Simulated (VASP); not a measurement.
# SiC (P6_3mc) in VASP: single point with PBE

Aim: the single point of SiC with PBE.

Program: VASP 6.6.1. These are calculated values, not measurements. Logs are shortened: lines on timing, memory, paths and dates and some standing lists are left out, and cuts for length are marked.

## 1. The cell of the first run

The structure is hexagonal, space group P6_3mc (No. 186). Conventional cell: a = 3.081 Å, b = 3.081 Å, c = 10.186 Å, α = 90.00°, β = 90.00°, γ = 120.00°. Within 2.5 Å of Si (site symmetry 3m) lie 4 C at 1.89 to 1.91 Å. Within 2.5 Å of Si (site symmetry 3m) lie 4 C at 1.89 to 1.91 Å. Within 2.5 Å of C (site symmetry 3m) lie 4 Si at 1.89 to 1.91 Å. Within 2.5 Å of C (site symmetry 3m) lie 4 Si at 1.89 to 1.91 Å.

## 2. Single point, PBE

File INCAR:

```
PREC = Accurate ; ENCUT = 600
EDIFF = 1E-6 ; ISMEAR = 0
SIGMA = 0.01 ; LREAL = F
LASPH = T ; NELM = 120
ALGO = Normal ; ISIF = 2
LWAVE = F ; LCHARG = F
GGA = PE ; NBANDS = 26
GGA_COMPAT = F
```

File KPOINTS:

```
regular mesh
0
Gamma
  8 8 3
```

File POSCAR:

```
SiC
1.0
    3.0810000000      0.0000000000      0.0000000000
   -1.5405000000      2.6682242691      0.0000000000
    0.0000000000      0.0000000000     10.1858500000
Si C
4 4
Direct
    0.0000000000      0.0000000000      0.0000000000
    0.3333333333      0.6666666667      0.2500000000
    0.0000000000      0.0000000000      0.5000000000
    0.6666666667      0.3333333333      0.7500000000
    0.0000000000      0.0000000000      0.1875000000
    0.3333333333      0.6666666667      0.4375000000
    0.0000000000      0.0000000000      0.6875000000
    0.6666666667      0.3333333333      0.9375000000
```

Potentials or basis: VASP PAW PBE potentials, release 64 (Si, C).

Started as:

```console
> cat potpaw_PBE.64/Si/POTCAR potpaw_PBE.64/C/POTCAR > POTCAR
> mpirun -np 1 vasp_std > vasp.out
```

OUTCAR:

```text
PREC = Accurate
   ENCUT = 600
   EDIFF = 1E-6
   ISMEAR = 0
   LREAL = F
   LASPH = T
   NELM = 120
   ISIF = 2
   GGA = PE

 ion  position               nearest neighbor table
   1  0.000  0.000  0.000-   8 1.89   8 1.89   8 1.89   5 1.91   4 3.11   2 3.11   4 3.11   2 3.11
                             2 3.11   4 3.11
   2  0.333  0.667  0.250-   5 1.89   5 1.89   5 1.89   6 1.91   3 3.11   1 3.11   1 3.11   3 3.11
                             3 3.11   1 3.11
   3  0.000  0.000  0.500-   6 1.89   6 1.89   6 1.89   7 1.91   4 3.11   2 3.11   2 3.11   4 3.11
                             2 3.11   4 3.11
   4  0.667  0.333  0.750-   7 1.89   7 1.89   7 1.89   8 1.91   3 3.11   1 3.11   3 3.11   1 3.11
                             1 3.11   3 3.11
   5  0.000  0.000  0.188-   2 1.89   2 1.89   2 1.89   1 1.91
   6  0.333  0.667  0.438-   3 1.89   3 1.89   3 1.89   2 1.91
   7  0.000  0.000  0.688-   4 1.89   4 1.89   4 1.89   3 1.91
   8  0.667  0.333  0.938-   1 1.89   1 1.89   1 1.89   4 1.91

  LATTYP: Found a hexagonal cell.
 ALAT       =     3.0810000000
 C/A-ratio  =     3.3060207725

  Lattice vectors:

 A1 = (   3.0810000000,   0.0000000000,   0.0000000000)
 A2 = (  -1.5405000000,   2.6682242691,   0.0000000000)
 A3 = (   0.0000000000,   0.0000000000,  10.1858500000)

Analysis of symmetry for initial positions (statically):
=====================================================================
 Subroutine PRICEL returns:
 Original cell was already a primitive cell.

 Routine SETGRP: Setting up the symmetry group for a
 hexagonal supercell.

 Subroutine GETGRP returns: Found 12 space group operations
 (whereof  6 operations were pure point group operations)
 out of a pool of 24 trial point group operations.

The static configuration has the point symmetry C_3v.
 The point group associated with its full space group is C_6v.

Analysis of symmetry for dynamics (positions and initial velocities):
=====================================================================
 Subroutine PRICEL returns:
 Original cell was already a primitive cell.

 Routine SETGRP: Setting up the symmetry group for a
 hexagonal supercell.

 Subroutine GETGRP returns: Found 12 space group operations
 (whereof  6 operations were pure point group operations)
 out of a pool of 24 trial point group operations.

The dynamic configuration has the point symmetry C_3v.
 The point group associated with its full space group is C_6v.
[... 110 lines left out ...]
   IBRION =     -1    ionic relax: 0-MD 1-quasi-New 2-CG
   NFREE  =      0    steps in history (QN), initial steepest desc. (CG)
   ISIF   =      2    stress and relaxation
   ISYM   =      2    0-nonsym 1-usesym 2-fastsym
   POTIM  = 0.5000    time-step for ionic-motion
   TEBEG  =    0.0;   TEEND  =   0.0 temperature during run
   PSTRESS=    0.0 pullay stress
   NELECT =      32.0000    total number of electrons
   NUPDOWN=      -1.0000    fix difference up-down
   EMIN   =  10.00;   EMAX   =-10.00  energy-range for DOS
   EFERMI =   0.00;   METHOD = LEGACY
   ISMEAR =     0;   SIGMA  =   0.01  broadening in eV -4-tet -1-fermi 0-gaus
   EFERMI_NEDOS =   21; number of points for ismear=-14 and -15
   IALGO  =     38    algorithm
   IMIX   =      4    mixing-type and parameters
     AMIX     =   0.40;   BMIX     =  1.00
     AMIX_MAG =   1.60;   BMIX_MAG =  1.00
  volume/ion in A,a.u.               =      10.47        70.63
  Fermi-wavevector in a.u.,A,eV,Ry     =   1.188013  2.245018 19.202909  1.411374
  Thomas-Fermi vector in A             =   2.324151
   LORBIT       =      0    0 simple, 1 ext, 2 COOP (PROOUT), +10 PAW based schemes
   GGA     = PE    functional components
   LHFCALC =     F    Hartree Fock is set to
   AEXX    =    0.0000 exact exchange contribution
   IVDW    =     0    specifies the selected vdW correction
   LEPSILON=     F    determine dielectric tensor
   LRPA    =     F    only Hartree local field effects (RPA)
 non-spin polarized calculation
 Gauss-broadening in eV      SIGMA  =   0.01
  energy-cutoff  :      600.00
  volume of cell :       83.74
 maximum number of plane-waves:      2828
 NGX is ok and might be reduce to    28

 number of electron      32.0000000 magnetization

 Free energy of the ion-electron system (eV)
  ---------------------------------------------------
  ext. energy  EPLUGINS =         0.00000000
  ---------------------------------------------------
  free energy    TOTEN  =       -60.24270557 eV

  energy without entropy =      -60.24270557  energy(sigma->0) =      -60.24270557

 E-fermi :   8.1146     XC(G=0): -11.3028

 val. band max:        8.0665549081   @ k =   0.0000   0.0000   0.0000
 cond. band min:      10.2329035139   @ k =   0.5000  -0.0000   0.0000
 fundamental gap:      2.1663486058
 Fermi energy:         8.1146403024

 k-point     1 :       0.0000    0.0000    0.0000
  band No.  band energies     occupation
      1      -7.3454      2.00000
      2      -6.2052      2.00000
      3      -6.1554      2.00000
      4      -3.8966      2.00000
      5      -0.5232      2.00000
      6       3.6101      2.00000
[... 569 lines left out ...]
     25      17.2351      0.00000
     26      17.8406      0.00000

------------------------ aborting loop because EDIFF is reached ----------------------------------------

  FORCE on cell =-STRESS in cart. coord.  units (eV):
  Direction    XX          YY          ZZ          XY          YZ          ZX
  --------------------------------------------------------------------------------------
  -------------------------------------------------------------------------------------
  Total        1.1262085      1.1262085     -1.4992154      0.0000000      0.0000000     -0.0000000
  in kB       21.5485508     21.5485508    -28.6855596      0.0000000      0.0000000     -0.0000000
  external PRESSURE =       4.8038474 kB  Pullay stress =       0.0000000 kB

 VOLUME and BASIS-vectors are now :
 -----------------------------------------------------------------------------
  energy-cutoff  :      600.00
  volume of cell :       83.74
      direct lattice vectors                 reciprocal lattice vectors
     3.081000000  0.000000000  0.000000000     0.324569945  0.187390545  0.000000000
    -1.540500000  2.668224269  0.000000000     0.000000000  0.374781090  0.000000000
     0.000000000  0.000000000 10.185850000     0.000000000  0.000000000  0.098175410

 POSITION                                       TOTAL-FORCE (eV/Angst)
 -----------------------------------------------------------------------------------
      0.00000      0.00000      0.00000        -0.000000     -0.000000      0.032938
     -0.00000      1.77882      2.54646        -0.000000      0.000000      0.047365
      0.00000      0.00000      5.09293         0.000000      0.000000      0.032938
      1.54050      0.88941      7.63939        -0.000000      0.000000      0.047365
      0.00000      0.00000      1.90985         0.000000     -0.000000     -0.129544
     -0.00000      1.77882      4.45631        -0.000000      0.000000      0.049241
      0.00000      0.00000      7.00277        -0.000000      0.000000     -0.129544
      1.54050      0.88941      9.54923        -0.000000      0.000000      0.049241
 -----------------------------------------------------------------------------------
    total drift:                               -0.000000     -0.000000      0.000018

  FREE ENERGIE OF THE ION-ELECTRON SYSTEM (eV)
  ---------------------------------------------------
  free  energy   TOTEN  =       -60.2427055739 eV

  energy  without entropy=      -60.2427055739  energy(sigma->0) =      -60.24270557
```

OSZICAR:

```text
N       E                     dE             d eps       ncg     rms          rms(c)
DAV:   1     0.855791505643E+02    0.85579E+02   -0.15778E+04  1040   0.123E+03
DAV:   2    -0.596596314410E+02   -0.14524E+03   -0.13479E+03  1388   0.210E+02
DAV:   3    -0.674308771880E+02   -0.77712E+01   -0.77102E+01  1400   0.440E+01
DAV:   4    -0.675321721555E+02   -0.10129E+00   -0.10115E+00  1312   0.585E+00
DAV:   5    -0.675339320549E+02   -0.17599E-02   -0.17588E-02  1402   0.741E-01    0.174E+01
DAV:   6    -0.604228157072E+02    0.71111E+01   -0.19235E+01  1330   0.191E+01    0.779E+00
DAV:   7    -0.602759036804E+02    0.14691E+00   -0.20674E+00  1448   0.644E+00    0.336E+00
DAV:   8    -0.602449590854E+02    0.30945E-01   -0.11029E-01  1274   0.160E+00    0.102E+00
DAV:   9    -0.602421122485E+02    0.28468E-02   -0.16974E-02  1310   0.705E-01    0.161E-01
DAV:  10    -0.602426143447E+02   -0.50210E-03   -0.14941E-03  1344   0.189E-01    0.790E-02
DAV:  11    -0.602427026296E+02   -0.88285E-04   -0.21020E-04  1238   0.881E-02    0.164E-02
DAV:  12    -0.602427043214E+02   -0.16918E-05   -0.88705E-06  1324   0.162E-02    0.634E-03
DAV:  13    -0.602427053328E+02   -0.10114E-05   -0.75023E-07   966   0.483E-03    0.192E-03
DAV:  14    -0.602427055739E+02   -0.24109E-06   -0.12415E-07   634   0.178E-03
   1 F= -.60242706E+02 E0= -.60242706E+02  d E =-.533750E-14
```

It took 56 s on 1 thread of Intel Xeon (Emerald Rapids), shared host; peak memory 0.24 GiB.

Results:

* Free energy: -60.2427 eV
* Pressure: 0.5 GPa
* Largest force: 0.130 eV/Å
* Band gap on the k mesh: 2.17 eV (least direct gap 3.31 eV)

Forces in eV/Å, atoms in the order of the input:
```
Si   0.000  0.000  0.033
Si   0.000  0.000  0.047
Si   0.000  0.000  0.033
Si   0.000  0.000  0.047
C    0.000  0.000 -0.130
C    0.000  0.000  0.049
C    0.000  0.000 -0.130
C    0.000  0.000  0.049
```

Caveat: the stress differs along the axes, from -3 to 2 GPa. A k mesh can miss the band edges.
